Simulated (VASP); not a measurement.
# Ca2Se3 (R-3m) in VASP: single point with PBE

Aim: the single point of Ca2Se3 with PBE.

Program: VASP 6.6.1. These are calculated values, not measurements. Logs are shortened: lines on timing, memory, paths and dates and some standing lists are left out, and cuts for length are marked.

### 1 The cell of the first run

Symmetry: R-3m, No. 166, trigonal system. Conventional cell: a = 4.509 Å, b = 4.509 Å, c = 23.771 Å, α = 90.00°, β = 90.00°, γ = 120.00°. Ca (site symmetry 3m) has 6 Se at 2.88 to 3.06 Å within 3.8 Å. Within 4.0 Å of Se (site symmetry -3m) lie 6 Ca at 3.06 Å and 6 Se at 3.85 Å. Within 3.9 Å of Se (site symmetry 3m) lie 3 Ca at 2.88 Å and 6 Se at 3.43 to 3.85 Å.

### 2 Single point, PBE

INCAR reads:

```
PREC = Accurate ; ENCUT = 520
EDIFF = 1E-7 ; ISMEAR = 0
SIGMA = 0.1 ; LREAL = False
LASPH = True ; NELM = 100
ALGO = Normal ; ISIF = 2
LWAVE = False ; LCHARG = True
GGA = PE ; LELF = True
LVHAR = True ; NBANDS = 27
```

KPOINTS reads:

```
Automatic mesh
0
Gamma
  12 12 12
```

POSCAR reads:

```
Ca2Se3
1.0
    2.2547137199      1.3017595731      7.9237580116
   -2.2547137199      1.3017595731      7.9237580116
    0.0000000000     -2.6035191462      7.9237580115
Ca Se
2 3
Direct
    0.4012739162      0.4012739162      0.4012739162
    0.5987260838      0.5987260838      0.5987260838
    0.0000000000      0.0000000000      0.0000000000
    0.2137946987      0.2137946987      0.2137946987
    0.7862053013      0.7862053013      0.7862053013
```

Potentials or basis: VASP PAW PBE potentials, release 64 (Ca_sv, Se).

Command:

```console
> cat potpaw_PBE.64/Ca_sv/POTCAR potpaw_PBE.64/Se/POTCAR > POTCAR
> mpirun -np 1 vasp_std > vasp.out
```

OUTCAR:

```text
PREC = Accurate
   ENCUT = 520
   EDIFF = 1E-7
   ISMEAR = 0
   LREAL = False
   LASPH = True
   NELM = 100
   ISIF = 2
   GGA = PE

 ion  position               nearest neighbor table
   1  0.401  0.401  0.401-   5 2.88   5 2.88   5 2.88
   2  0.599  0.599  0.599-   4 2.88   4 2.88   4 2.88
   3  0.000  0.000  0.000-
   4  0.214  0.214  0.214-   2 2.88   2 2.88   2 2.88
   5  0.786  0.786  0.786-   1 2.88   1 2.88   1 2.88

  LATTYP: Found a trigonal (rhomboedric) cell.
 ALAT       =     8.3405187471
 COS(alpha) =     0.8538406224

  Lattice vectors:

 A1 = (   2.2547137199,   1.3017595731,   7.9237580116)
 A2 = (  -2.2547137199,   1.3017595731,   7.9237580116)
 A3 = (   0.0000000000,  -2.6035191462,   7.9237580115)

Analysis of symmetry for initial positions (statically):
=====================================================================
 Subroutine PRICEL returns:
 Original cell was already a primitive cell.

 Routine SETGRP: Setting up the symmetry group for a
 trigonal (rhombohedral) supercell.

 Subroutine GETGRP returns: Found 12 space group operations
 (whereof 12 operations were pure point group operations)
 out of a pool of 12 trial point group operations.

The static configuration has the point symmetry D_3d.

Analysis of symmetry for dynamics (positions and initial velocities):
=====================================================================
 Subroutine PRICEL returns:
 Original cell was already a primitive cell.

 Routine SETGRP: Setting up the symmetry group for a
 trigonal (rhombohedral) supercell.

 Subroutine GETGRP returns: Found 12 space group operations
 (whereof 12 operations were pure point group operations)
 out of a pool of 12 trial point group operations.

The dynamic configuration has the point symmetry D_3d.

 Subroutine INISYM returns: Found 12 space group operations
 (whereof 12 operations are pure point group operations),
 and found     1 'primitive' translations

----------------------------------------------------------------------------------------

                                     Primitive cell

  volume of cell :     139.5419

  direct lattice vectors                    reciprocal lattice vectors
     2.254713720  1.301759573  7.923758012     0.221757643  0.128031835  0.042067581
    -2.254713720  1.301759573  7.923758012    -0.221757643  0.128031835  0.042067581
     0.000000000 -2.603519146  7.923758012     0.000000000 -0.256063670  0.042067581

  length of vectors
     8.340518747  8.340518747  8.340518747     0.259496213  0.259496213  0.259496213

  position of ions in fractional coordinates (direct lattice)
     0.401273916  0.401273916  0.401273916
     0.598726084  0.598726084  0.598726084
     0.000000000  0.000000000  0.000000000
     0.213794699  0.213794699  0.213794699
     0.786205301  0.786205301  0.786205301

  ion indices of the primitive-cell ions
   primitive index   ion index
                 1           1
                 2           2
                 3           3
                 4           4
                 5           5

----------------------------------------------------------------------------------------

 KPOINTS: Automatic mesh

Automatic generation of k-mesh.
 Grid dimensions read from file:
 generate k-points for:   12   12   12

 Generating k-lattice:

  Cartesian coordinates                     Fractional coordinates (reciprocal lattice)
     0.018479804  0.010669320  0.003505632     0.083333333  0.000000000  0.000000000
    -0.018479804  0.010669320  0.003505632     0.000000000  0.083333333  0.000000000
     0.000000000 -0.021338639  0.003505632     0.000000000  0.000000000  0.083333333

  Length of vectors
     0.021624684  0.021624684  0.021624684

  Shift w.r.t. Gamma in fractional coordinates (k-lattice)
     0.000000000  0.000000000  0.000000000

 Subroutine IBZKPT returns following result:
 ===========================================

 Found    189 irreducible k-points:

 Following reciprocal coordinates:
            Coordinates               Weight
  0.000000  0.000000  0.000000      1.000000
  0.083333 -0.000000  0.000000      6.000000
  0.166667  0.000000  0.000000      6.000000
  0.250000 -0.000000  0.000000      6.000000
  0.333333  0.000000  0.000000      6.000000
  0.416667 -0.000000  0.000000      6.000000
[... 16 lines left out ...]
  0.500000  0.166667  0.000000     12.000000
 -0.416667  0.166667  0.000000     12.000000
 [... further k-points ...]
   k-points           NKPTS =    189   k-points in BZ     NKDIM =    189   number of bands    NBANDS=     27
   number of dos      NEDOS =    301   number of ions     NIONS =      5
   total plane-waves  NPLWV = 262144
   dimension x,y,z NGX =    64 NGY =   64 NGZ =   64
   dimension x,y,z NGXF=   128 NGYF=  128 NGZF=  128
   ions per type =               2   3
   NGX,Y,Z   is equivalent  to a cutoff of  12.76, 12.76, 12.76 a.u.
   NGXF,Y,Z  is equivalent  to a cutoff of  25.51, 25.51, 25.51 a.u.
 SYSTEM =  unknown system
   PREC   = accura    normal or accurate (medium, high low for compatibility)
   ISTART =      0    job   : 0-new  1-cont  2-samecut
   ICHARG =      2    charge: 1-file 2-atom 10-const
   ISPIN  =      1    spin polarized calculation?
   LNONCOLLINEAR =      F non collinear calculations
   LSORBIT =      F    spin-orbit coupling
   LASPH  =      T    aspherical Exc in radial PAW
   ENCUT  =  520.0 eV  38.22 Ry    6.18 a.u.  15.51 15.51 15.51*2*pi/ulx,y,z
   NELM   =    100;   NELMIN=  2; NELMDL= -5     # of ELM steps
   EDIFF  = 0.1E-06   stopping-criterion for ELM
   LREAL  =      F    real-space projection
   EDIFFG = 0.1E-05   stopping-criterion for IOM
   NSW    =      0    number of steps for IOM
   IBRION =     -1    ionic relax: 0-MD 1-quasi-New 2-CG
   NFREE  =      0    steps in history (QN), initial steepest desc. (CG)
   ISIF   =      2    stress and relaxation
   ISYM   =      2    0-nonsym 1-usesym 2-fastsym
   POTIM  = 0.5000    time-step for ionic-motion
   TEBEG  =    0.0;   TEEND  =   0.0 temperature during run
   PSTRESS=    0.0 pullay stress
   NELECT =      38.0000    total number of electrons
   NUPDOWN=      -1.0000    fix difference up-down
   EMIN   =  10.00;   EMAX   =-10.00  energy-range for DOS
   EFERMI =   0.00;   METHOD = LEGACY
   ISMEAR =     0;   SIGMA  =   0.10  broadening in eV -4-tet -1-fermi 0-gaus
   EFERMI_NEDOS =   21; number of points for ismear=-14 and -15
   IALGO  =     38    algorithm
   IMIX   =      4    mixing-type and parameters
     AMIX     =   0.40;   BMIX     =  1.00
     AMIX_MAG =   1.60;   BMIX_MAG =  1.00
  volume/ion in A,a.u.               =      27.91       188.34
  Fermi-wavevector in a.u.,A,eV,Ry     =   1.061128  2.005241 15.320063  1.125993
  Thomas-Fermi vector in A             =   2.196533
   LORBIT       =      0    0 simple, 1 ext, 2 COOP (PROOUT), +10 PAW based schemes
   GGA     = PE    functional components
   LHFCALC =     F    Hartree Fock is set to
   AEXX    =    0.0000 exact exchange contribution
   IVDW    =     0    specifies the selected vdW correction
   LEPSILON=     F    determine dielectric tensor
   LRPA    =     F    only Hartree local field effects (RPA)
 non-spin polarized calculation
 Gauss-broadening in eV      SIGMA  =   0.10
  energy-cutoff  :      520.00
  volume of cell :      139.54
 maximum number of plane-waves:      3806
 NGX is ok and might be reduce to    64

 number of electron      38.0000000 magnetization

 Free energy of the ion-electron system (eV)
  ---------------------------------------------------
  ext. energy  EPLUGINS =         0.00000000
  ---------------------------------------------------
  free energy    TOTEN  =       -20.20867853 eV

  energy without entropy =      -20.17667242  energy(sigma->0) =      -20.19267547

 E-fermi :   1.9751     XC(G=0):  -8.8510

 val. band max:        1.9741064426   @ k =  -0.4167   0.4167   0.4167
 cond. band min:       1.9752482072   @ k =  -0.1667   0.3333   0.0833
 fundamental gap:      0.0011417645
 Fermi energy:         1.9750991073

 k-point     1 :       0.0000    0.0000    0.0000
  band No.  band energies     occupation
      1     -38.0000      2.00000
      2     -37.9964      2.00000
      3     -19.1046      2.00000
      4     -19.0528      2.00000
      5     -18.9987      2.00000
      6     -18.9987      2.00000
[... 19 lines left out ...]
     26       6.6231      0.00000
     27       6.6830      0.00000

 k-point     2 :       0.0833   -0.0000    0.0000
  band No.  band energies     occupation
      1     -37.9999      2.00000
      2     -37.9963      2.00000
      3     -19.1031      2.00000
      4     -19.0534      2.00000
      5     -19.0017      2.00000
      6     -18.9998      2.00000
[... 19 lines left out ...]
     26       6.7970      0.00000
     27       6.9587      0.00000

 k-point     3 :       0.1667    0.0000    0.0000
  band No.  band energies     occupation
      1     -37.9994      2.00000
      2     -37.9962      2.00000
      3     -19.0989      2.00000
      4     -19.0552      2.00000
      5     -19.0101      2.00000
      6     -19.0042      2.00000
[... 19 lines left out ...]
     26       6.9964      0.00000
     27       7.3707      0.00000

 k-point     4 :       0.2500   -0.0000    0.0000
  band No.  band energies     occupation
      1     -37.9987      2.00000
      2     -37.9959      2.00000
      3     -19.0930      2.00000
      4     -19.0588      2.00000
      5     -19.0217      2.00000
      6     -19.0142      2.00000
[... 19 lines left out ...]
     26       6.9466      0.00000
     27       7.2614      0.00000

 k-point     5 :       0.3333    0.0000    0.0000
  band No.  band energies     occupation
      1     -37.9979      2.00000
      2     -37.9958      2.00000
      3     -19.0868      2.00000
      4     -19.0643      2.00000
      5     -19.0320      2.00000
      6     -19.0238      2.00000
[... 19 lines left out ...]
     26       7.1766      0.00000
     27       7.2674      0.00000

 k-point     6 :       0.4167   -0.0000    0.0000
  band No.  band energies     occupation
      1     -37.9973      2.00000
      2     -37.9957      2.00000
      3     -19.0816      2.00000
      4     -19.0706      2.00000
      5     -19.0374      2.00000
      6     -19.0312      2.00000
[... 444 lines left out ...]
      1     -37.9983      2.00000
      2     -37.9959      2.00000
      3     -19.0892      2.00000
      4     -19.0608      2.00000
      5     -19.0253      2.00000
      6     -19.0196      2.00000
[... 19 lines left out ...]
     26       7.1173      0.00000
     27       7.3206      0.00000

 k-point    22 :       0.4167    0.1667    0.0000
  band No.  band energies     occupation
      1     -37.9976      2.00000
      2     -37.9958      2.00000
      3     -19.0835      2.00000
      4     -19.0648      2.00000
      5     -19.0337      2.00000
      6     -19.0251      2.00000
[... 19 lines left out ...]
     26       7.0106      0.00000
     27       7.2569      0.00000

 k-point    23 :       0.5000    0.1667    0.0000
  band No.  band energies     occupation
      1     -37.9970      2.00000
      2     -37.9958      2.00000
      3     -19.0787      2.00000
      4     -19.0690      2.00000
      5     -19.0378      2.00000
      6     -19.0296      2.00000
[... 19 lines left out ...]
     26       7.1815      0.00000
     27       7.3463      0.00000

 k-point    24 :      -0.4167    0.1667    0.0000
  band No.  band energies     occupation
      1     -37.9968      2.00000
      2     -37.9958      2.00000
      3     -19.0769      2.00000
      4     -19.0708      2.00000
      5     -19.0387      2.00000
      6     -19.0316      2.00000
[... 19 lines left out ...]
     26       7.2141      0.00000
     27       7.2679      0.00000

 [... further k-points ...]

------------------------ aborting loop because EDIFF is reached ----------------------------------------

  FORCE on cell =-STRESS in cart. coord.  units (eV):
  Direction    XX          YY          ZZ          XY          YZ          ZX
  --------------------------------------------------------------------------------------
  -------------------------------------------------------------------------------------
  Total        0.1290843      0.1290843      0.0650596      0.0000000      0.0000000      0.0000000
  in kB        1.4821061      1.4821061      0.7469948      0.0000000      0.0000000      0.0000000
  external PRESSURE =       1.2370690 kB  Pullay stress =       0.0000000 kB

 VOLUME and BASIS-vectors are now :
 -----------------------------------------------------------------------------
  energy-cutoff  :      520.00
  volume of cell :      139.54
      direct lattice vectors                 reciprocal lattice vectors
     2.254713720  1.301759573  7.923758012     0.221757643  0.128031835  0.042067581
    -2.254713720  1.301759573  7.923758012    -0.221757643  0.128031835  0.042067581
     0.000000000 -2.603519146  7.923758012     0.000000000 -0.256063670  0.042067581

 POSITION                                       TOTAL-FORCE (eV/Angst)
 -----------------------------------------------------------------------------------
      0.00000      0.00000      9.53879         0.000000      0.000000     -0.003478
      0.00000      0.00000     14.23248         0.000000     -0.000000      0.003478
      0.00000      0.00000      0.00000         0.000000      0.000000      0.000000
      0.00000      0.00000      5.08217         0.000000      0.000000     -0.013201
      0.00000      0.00000     18.68910         0.000000     -0.000000      0.013201
 -----------------------------------------------------------------------------------
    total drift:                                0.000000      0.000000      0.000000

  FREE ENERGIE OF THE ION-ELECTRON SYSTEM (eV)
  ---------------------------------------------------
  free  energy   TOTEN  =       -20.2086785281 eV

  energy  without entropy=      -20.1766724202  energy(sigma->0) =      -20.19267547
```

Run time: 71 min. Hardware: 1 thread of Intel Xeon 8259CL, shared host; peak memory 0.99 GiB.

Results:

| Property | Result |
| --- | --- |
| Free energy | -20.2087 eV |
| Pressure | 0.1 GPa |
| Largest force | 0.013 eV/Å |
| Band gap on the k mesh | zero (bands 19 and 20 overlap by 0.76 eV) |

Forces on the atoms (eV/Å):
```
Ca   0.000  0.000 -0.003
Ca   0.000  0.000  0.003
Se   0.000  0.000  0.000
Se   0.000  0.000 -0.013
Se   0.000  0.000  0.013
```

Caveat: semilocal functionals underestimate gaps, and a narrow one can read as zero.
